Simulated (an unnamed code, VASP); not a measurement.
One calculation of LaOs3, two programs

```
CELL_PARAMETERS angstrom
4.14707 0.00000 0.00000
0.00000 4.14707 0.00000
0.00000 0.00000 4.14707
ATOMIC_POSITIONS crystal
La 0.00000 0.00000 0.00000
Os 0.00000 0.50000 0.50000
Os 0.50000 0.50000 0.00000
Os 0.50000 0.00000 0.50000
```

Alike in both runs: task single point; functional r2SCAN; k mesh 8 × 8 × 8; occupations gaussian, width 0.05 eV; no spin polarisation.

|  | VASP | unnamed code |
| --- | --- | --- |
| version | VASP 6.6.1 | unnamed code |
| potentials or method | VASP PAW PBE potentials, release 64 (La, Os) | scalar-relativistic, plane waves, PAW |
| plane-wave cutoff (eV) | 520 | 500 |
| valence electrons in the cell | 35 | 59 |

The unnamed code gave:

| Item | Value |
| --- | --- |
| gap on the k mesh at the Fermi level (eV) | none |
| pressure (GPa) | -2.6 |

**Question.** Estimate VASP's values.

**Answer.** gap on the k mesh at the Fermi level (eV): none; pressure (GPa): -2.5.

VASP's potentials were made for PBE, not for r2SCAN. A gap of «none» marks a metal or a gap that the smearing closes. VASP's potentials hold 35 valence electrons a cell and the unnamed code's 59, so a difference there can come from the potentials and not from the codes.

Spin-orbit coupling is off throughout.

How long it took:

- unnamed code: 6.5 s of wall time on 2 threads of an Arm Neoverse V2, started by `dft run input.yaml --threads 2 --pin off --max-ram 2662MiB --backend cpu --events-out ev --progress --plain --runs-dir out`.

Each time is that of a single run on a shared host, so it is rough. A run may also have computed things that aren't shown. The unnamed code was a development build.
